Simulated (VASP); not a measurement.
# BP (Imm2) in VASP: further runs

BP is run at these levels: PBEsol; tasks: single point.

All numbers are computed with VASP 6.6.1; they aren't measurements. Logs are shortened: lines on timing, memory, paths and dates and some standing lists are left out, and cuts for length are marked.

## Step 1: The cell of the first run

It takes space group Imm2 (No. 44, orthorhombic). Conventional cell: a = 3.148 Å, b = 3.197 Å, c = 4.535 Å, α = 90.00°, β = 90.00°, γ = 90.00°. Within 2.6 Å of B (site symmetry mm2) lie 4 P at 1.94 to 1.96 Å. P (site symmetry mm2) has 4 B at 1.94 to 1.96 Å within 2.6 Å.

## Step 2: Single point, PBEsol (uniaxial strain along a: -1.5 %, then relaxed in part)

Input file INCAR:

```
ALGO = Normal
EDIFF = 1E-7
ENCUT = 520
GGA = PS
ISIF = 2
ISMEAR = 0
LASPH = T
LCHARG = F
LREAL = F
LWAVE = F
NBANDS = 16
NELM = 100
PREC = Accurate
SIGMA = 0.02
```

Input file KPOINTS:

```
k-points
0
Gamma
  8 8 6
```

Input file POSCAR:

```
BP
1.0
    2.2261992433      2.2261992433      0.0000000000
   -2.2609215347      2.2609215347      0.0000000000
    0.0000000000      0.0000000000      4.5351439299
B P
2 2
Direct
    0.0000000000      0.0000000000      0.0007258427
    0.5000000000      0.5000000000      0.5007258427
    0.5000000000      0.0000000000      0.7492741573
    0.0000000000      0.5000000000      0.2492741573
```

Potentials or basis: VASP PAW PBE potentials, release 64 (B, P).

Launch:

```console
$ cat potpaw_PBE.64/B/POTCAR potpaw_PBE.64/P/POTCAR > POTCAR
$ mpirun -np 1 vasp_std > vasp.out
```

OUTCAR:

```text
EDIFF = 1E-7
   ENCUT = 520
   GGA = PS
   ISIF = 2
   ISMEAR = 0
   LASPH = T
   LREAL = F
   NELM = 100
   PREC = Accurate

 ion  position               nearest neighbor table
   1  0.000  0.000  0.001-   3 1.94   3 1.94   4 1.96   4 1.96
   2  0.500  0.500  0.501-   4 1.94   4 1.94   3 1.96   3 1.96
   3  0.500  0.000  0.749-   1 1.94   1 1.94   2 1.96   2 1.96
   4  0.000  0.500  0.249-   2 1.94   2 1.94   1 1.96   1 1.96

  LATTYP: Found a simple orthorhombic cell.
 ALAT       =     3.1483211624
 B/A-ratio  =     1.0155971176
 C/A-ratio  =     1.4404959647

  Lattice vectors:

 A1 = (   2.2261992433,   2.2261992433,   0.0000000000)
 A2 = (  -2.2609215347,   2.2609215347,   0.0000000000)
 A3 = (   0.0000000000,   0.0000000000,   4.5351439299)

Analysis of symmetry for initial positions (statically):
=====================================================================
 Subroutine PRICEL returns following result:

  LATTYP: Found a body centered orthorhombic cell.
 ALAT       =     3.1483211624
 B/A-ratio  =     1.0155971176
 C/A-ratio  =     1.4404959647

  Lattice vectors:

 A1 = (   0.0173611457,  -2.2435603890,  -2.2675719650)
 A2 = (  -0.0173611457,   2.2435603890,  -2.2675719649)
 A3 = (   2.2435603890,  -0.0173611457,   2.2675719650)

   2 primitive cells build up your supercell.

 Routine SETGRP: Setting up the symmetry group for a
 simple orthorhombic supercell.

 Subroutine GETGRP returns: Found  4 space group operations
 (whereof  4 operations were pure point group operations)
 out of a pool of  8 trial point group operations.

The static configuration has the point symmetry C_2v.

Analysis of symmetry for dynamics (positions and initial velocities):
=====================================================================
 Subroutine PRICEL returns following result:

  LATTYP: Found a body centered orthorhombic cell.
 ALAT       =     3.1483211624
 B/A-ratio  =     1.0155971176
 C/A-ratio  =     1.4404959647

  Lattice vectors:

 A1 = (   0.0173611457,  -2.2435603890,  -2.2675719650)
 A2 = (  -0.0173611457,   2.2435603890,  -2.2675719649)
 A3 = (   2.2435603890,  -0.0173611457,   2.2675719650)

   2 primitive cells build up your supercell.

 Routine SETGRP: Setting up the symmetry group for a
 simple orthorhombic supercell.

 Subroutine GETGRP returns: Found  4 space group operations
 (whereof  4 operations were pure point group operations)
 out of a pool of  8 trial point group operations.

The dynamic configuration has the point symmetry C_2v.

 Subroutine INISYM returns: Found  4 space group operations
 (whereof  4 operations are pure point group operations),
 and found     2 'primitive' translations

----------------------------------------------------------------------------------------

                                     Primitive cell

  volume of cell :      22.8266

  direct lattice vectors                    reciprocal lattice vectors
     0.017361146 -2.243560389 -2.267571965     0.221148763 -0.221148763 -0.220500168
    -0.017361146  2.243560389 -2.267571965     0.224598046  0.224598046 -0.220500168
     2.243560389 -0.017361146  2.267571965     0.445746809  0.003449283  0.000000000

  length of vectors
     3.189944709  3.189944709  3.189944709     0.382666793  0.386663793  0.445760154

  position of ions in fractional coordinates (direct lattice)
     0.999274157  0.999274157  0.000000000
     0.250725843  0.750725843  0.500000000

  ion indices of the primitive-cell ions
   primitive index   ion index
                 1           1
                 2           4

----------------------------------------------------------------------------------------

 KPOINTS: k-points

Automatic generation of k-mesh.
 Grid dimensions read from file:
 generate k-points for:    8    8    6

 Generating k-lattice:

  Cartesian coordinates                     Fractional coordinates (reciprocal lattice)
     0.028074756  0.028074756  0.000000000     0.125000000  0.000000000  0.000000000
    -0.027643595  0.027643595  0.000000000     0.000000000  0.125000000  0.000000000
     0.000000000  0.000000000  0.036750028     0.000000000  0.000000000  0.166666667

  Length of vectors
     0.039703700  0.039093947  0.036750028

  Shift w.r.t. Gamma in fractional coordinates (k-lattice)
     0.000000000  0.000000000  0.000000000

 Subroutine IBZKPT returns following result:
 ===========================================

 Found    100 irreducible k-points:

 Following reciprocal coordinates:
            Coordinates               Weight
  0.000000  0.000000  0.000000      1.000000
  0.125000  0.000000  0.000000      2.000000
  0.250000  0.000000  0.000000      2.000000
  0.375000  0.000000  0.000000      2.000000
  0.500000  0.000000  0.000000      1.000000
  0.000000  0.125000  0.000000      2.000000
[... 16 lines left out ...]
  0.250000  0.500000  0.000000      2.000000
  0.375000  0.500000  0.000000      2.000000
 [... further k-points ...]
   k-points           NKPTS =    100   k-points in BZ     NKDIM =    100   number of bands    NBANDS=     16
   number of dos      NEDOS =    301   number of ions     NIONS =      4
   total plane-waves  NPLWV =  20736
   dimension x,y,z NGX =    24 NGY =   24 NGZ =   36
   dimension x,y,z NGXF=    48 NGYF=   48 NGZF=   72
   ions per type =               2   2
   NGX,Y,Z   is equivalent  to a cutoff of  12.67, 12.48, 13.20 a.u.
   NGXF,Y,Z  is equivalent  to a cutoff of  25.35, 24.96, 26.39 a.u.
 SYSTEM =  unknown system
   PREC   = accura    normal or accurate (medium, high low for compatibility)
   ISTART =      0    job   : 0-new  1-cont  2-samecut
   ICHARG =      2    charge: 1-file 2-atom 10-const
   ISPIN  =      1    spin polarized calculation?
   LNONCOLLINEAR =      F non collinear calculations
   LSORBIT =      F    spin-orbit coupling
   LASPH  =      T    aspherical Exc in radial PAW
   ENCUT  =  520.0 eV  38.22 Ry    6.18 a.u.   5.85  5.95  8.43*2*pi/ulx,y,z
   NELM   =    100;   NELMIN=  2; NELMDL= -5     # of ELM steps
   EDIFF  = 0.1E-06   stopping-criterion for ELM
   LREAL  =      F    real-space projection
   EDIFFG = 0.1E-05   stopping-criterion for IOM
   NSW    =      0    number of steps for IOM
   IBRION =     -1    ionic relax: 0-MD 1-quasi-New 2-CG
   NFREE  =      0    steps in history (QN), initial steepest desc. (CG)
   ISIF   =      2    stress and relaxation
   ISYM   =      2    0-nonsym 1-usesym 2-fastsym
   POTIM  = 0.5000    time-step for ionic-motion
   TEBEG  =    0.0;   TEEND  =   0.0 temperature during run
   PSTRESS=    0.0 pullay stress
   NELECT =      16.0000    total number of electrons
   NUPDOWN=      -1.0000    fix difference up-down
   EMIN   =  10.00;   EMAX   =-10.00  energy-range for DOS
   EFERMI =   0.00;   METHOD = LEGACY
   ISMEAR =     0;   SIGMA  =   0.02  broadening in eV -4-tet -1-fermi 0-gaus
   EFERMI_NEDOS =   21; number of points for ismear=-14 and -15
   IALGO  =     38    algorithm
   IMIX   =      4    mixing-type and parameters
     AMIX     =   0.40;   BMIX     =  1.00
     AMIX_MAG =   1.60;   BMIX_MAG =  1.00
  volume/ion in A,a.u.               =      11.41        77.02
  Fermi-wavevector in a.u.,A,eV,Ry     =   1.154227  2.181173 18.126231  1.332240
  Thomas-Fermi vector in A             =   2.290865
   LORBIT       =      0    0 simple, 1 ext, 2 COOP (PROOUT), +10 PAW based schemes
   GGA     = PS    functional components
   LHFCALC =     F    Hartree Fock is set to
   AEXX    =    0.0000 exact exchange contribution
   IVDW    =     0    specifies the selected vdW correction
   LEPSILON=     F    determine dielectric tensor
   LRPA    =     F    only Hartree local field effects (RPA)
 non-spin polarized calculation
 Gauss-broadening in eV      SIGMA  =   0.02
  energy-cutoff  :      520.00
  volume of cell :       45.65
 maximum number of plane-waves:      1248
 NGX is ok and might be reduce to    24
   NGX = 11   NGY = 11   NGZ = 17

 number of electron      15.9999999 magnetization

 Free energy of the ion-electron system (eV)
  ---------------------------------------------------
  ext. energy  EPLUGINS =         0.00000000
  ---------------------------------------------------
  free energy    TOTEN  =       -27.33278185 eV

  energy without entropy =      -27.33278185  energy(sigma->0) =      -27.33278185

 E-fermi :   7.9000     XC(G=0): -11.1440

 val. band max:        7.7976729705   @ k =   0.0000   0.0000   0.0000
 cond. band min:       8.7739930034   @ k =   0.3750   0.3750   0.0000
 fundamental gap:      0.9763200329
 Fermi energy:         7.8999549768

 k-point     1 :       0.0000    0.0000    0.0000
  band No.  band energies     occupation
      1      -8.0246      2.00000
      2      -3.0990      2.00000
      3      -1.1026      2.00000
      4       3.3945      2.00000
      5       3.6663      2.00000
      6       7.6087      2.00000
[... 8 lines left out ...]
     15      19.0911      0.00000
     16      19.7346      0.00000

 k-point     2 :       0.1250    0.0000    0.0000
  band No.  band energies     occupation
      1      -7.8277      2.00000
      2      -3.0122      2.00000
      3      -0.9729      2.00000
      4       2.6058      2.00000
      5       3.5596      2.00000
      6       6.6224      2.00000
[... 8 lines left out ...]
     15      18.7801      0.00000
     16      19.2664      0.00000

 k-point     3 :       0.2500    0.0000    0.0000
  band No.  band energies     occupation
      1      -7.2433      2.00000
      2      -2.9888      2.00000
      3      -0.6497      2.00000
      4       1.2553      2.00000
      5       4.0405      2.00000
      6       4.6195      2.00000
[... 8 lines left out ...]
     15      17.4200      0.00000
     16      17.5493      0.00000
[... 362 lines left out ...]
 k-point    23 :       0.2500    0.5000    0.0000
  band No.  band energies     occupation
      1      -4.4323      2.00000
      2      -4.4323      2.00000
      3       0.8515      2.00000
      4       0.8515      2.00000
      5       2.7247      2.00000
      6       2.7247      2.00000
[... 8 lines left out ...]
     15      18.2144      0.00000
     16      18.2144      0.00000

 k-point    24 :       0.3750    0.5000    0.0000
  band No.  band energies     occupation
      1      -3.6041      2.00000
      2      -3.6041      2.00000
      3      -0.1936      2.00000
      4      -0.1936      2.00000
      5       3.1991      2.00000
      6       3.1991      2.00000
[... 8 lines left out ...]
     15      19.3084      0.00000
     16      19.3084      0.00000

 [... further k-points ...]
[... 5 lines left out ...]
  --------------------------------------------------------------------------------------
  -------------------------------------------------------------------------------------
  Total        0.8838349      0.8838349      0.0284552      0.8610092      0.0000000      0.0000000
  in kB       31.0178094     31.0178094      0.9986224     30.2167529      0.0000000      0.0000000
  external PRESSURE =      21.0114137 kB  Pullay stress =       0.0000000 kB

 VOLUME and BASIS-vectors are now :
 -----------------------------------------------------------------------------
  energy-cutoff  :      520.00
  volume of cell :       45.65
      direct lattice vectors                 reciprocal lattice vectors
     2.226199243  2.226199243  0.000000000     0.224598046  0.224598046  0.000000000
    -2.260921535  2.260921535  0.000000000    -0.221148763  0.221148763  0.000000000
     0.000000000  0.000000000  4.535143930     0.000000000  0.000000000  0.220500168

 POSITION                                       TOTAL-FORCE (eV/Angst)
 -----------------------------------------------------------------------------------
      0.00000      0.00000      0.00329         0.000000      0.000000      0.000399
     -0.01736      2.24356      2.27086        -0.000000     -0.000000      0.000399
      1.11310      1.11310      3.39807        -0.000000     -0.000000     -0.000399
     -1.13046      1.13046      1.13049        -0.000000     -0.000000     -0.000399
 -----------------------------------------------------------------------------------
    total drift:                               -0.000000      0.000000     -0.000066

  FREE ENERGIE OF THE ION-ELECTRON SYSTEM (eV)
  ---------------------------------------------------
  free  energy   TOTEN  =       -27.3327818483 eV

  energy  without entropy=      -27.3327818483  energy(sigma->0) =      -27.33278185
```

It took 18 s on 1 thread of Intel Xeon 6975P-C (Granite Rapids), shared host; peak memory 0.18 GiB.

What came out:

- Free energy: -27.3328 eV
- Pressure: 2.1 GPa
- Band gap on the k mesh: 0.98 eV

Caveat: the cell differs from its parent crystal (uniaxial strain along a: -1.5 %, then relaxed in part); the PAW data sets were made with another functional, which shifts forces and pressure a little. A k mesh can miss the band edges.

## Step 3: Single point, PBEsol (uniaxial strain along a: -1.5 %)

Input file INCAR:

```
PREC     = Accurate       # precision mode
ENCUT    = 520            # plane-wave cutoff, eV
EDIFF    = 1E-7           # SCF threshold, eV
ISMEAR   = 0              # smearing method
SIGMA    = 0.02           # smearing width, eV
LREAL    = False          # projectors in reciprocal space
LASPH    = True           # aspherical terms in the spheres
NELM     = 60             # most SCF steps
ALGO     = Normal         # electronic algorithm
ISIF     = 2              # what is computed and relaxed
LWAVE    = False          # write WAVECAR
LCHARG   = True           # write CHGCAR
GGA      = PS             # functional
LELF     = True           # ELF
LVHAR    = True         
NBANDS   = 16             # bands
```

Input file KPOINTS:

```
regular mesh
0
Gamma
  8 8 6
```

Input file POSCAR:

```
BP
1.0
    2.2261992433      2.2261992433      0.0000000000
   -2.2685761325      2.2685761325      0.0000000000
    0.0000000000      0.0000000000      4.5371522650
B P
2 2
Direct
    0.0000000000      0.0000000000      0.0000000000
    0.5000000000      0.5000000000      0.5000000000
    0.5000000000      0.0000000000      0.7500000000
    0.0000000000      0.5000000000      0.2500000000
```

Potentials or basis: VASP PAW PBE potentials, release 64 (B, P).

Launch:

```console
$ cat potpaw_PBE.64/B/POTCAR potpaw_PBE.64/P/POTCAR > POTCAR
$ mpirun -np 1 vasp_std > vasp.out
```

Run time: 18 s. Hardware: 1 thread of Intel Xeon 6975P-C (Granite Rapids), shared host; peak memory 0.19 GiB.

The run converged. Its results:

```
Free energy            : -27.3310 eV
Pressure               : 1.5 GPa
Largest force          : 0.156 eV/Å
Band gap on the k mesh : 1.04 eV
```

Forces on the atoms (eV/Å):
```
B    0.000  0.000  0.156
B    0.000  0.000  0.156
P    0.000  0.000 -0.156
P    0.000  0.000 -0.156
```

Stress tensor (GPa, compression positive):
```
 2.36  4.11  0.00
 4.11  2.36  0.00
 0.00  0.00 -0.30
```

Levels at points of the mesh, in eV from the valence-band top:
```
           k point  band 5  band 6  band 7  band 8  band 9  band 10  band 11  band 12
(0.00, 0.00, 0.00)   -4.07   -0.13   -0.06    0.00    1.11     1.61     3.11     3.34
(0.50, 0.00, 0.00)   -5.46   -5.46   -2.04   -2.04    3.72     3.72     6.22     6.22
(0.00, 0.50, 0.00)   -5.54   -5.54   -1.90   -1.90    3.92     3.92     6.46     6.46
(0.50, 0.50, 0.00)   -4.32   -4.32   -4.30   -4.30    1.09     1.09     1.39     1.39
(0.00, 0.00, 0.50)   -2.94   -2.94   -2.69   -2.69    1.72     1.72     4.78     4.78
(0.50, 0.00, 0.50)   -1.98   -1.98   -1.85   -1.85    3.66     3.66     4.50     4.50
(0.00, 0.50, 0.50)   -1.85   -1.85   -1.73   -1.73    3.85     3.85     4.55     4.55
(0.50, 0.50, 0.50)   -5.92   -5.92   -5.71   -5.71    5.08     5.08     6.51     6.51
```

Caveat: the cell differs from its parent crystal (uniaxial strain along a: -1.5 %); the PAW data sets were made with another functional, which shifts forces and pressure a little. A k mesh can miss the band edges.
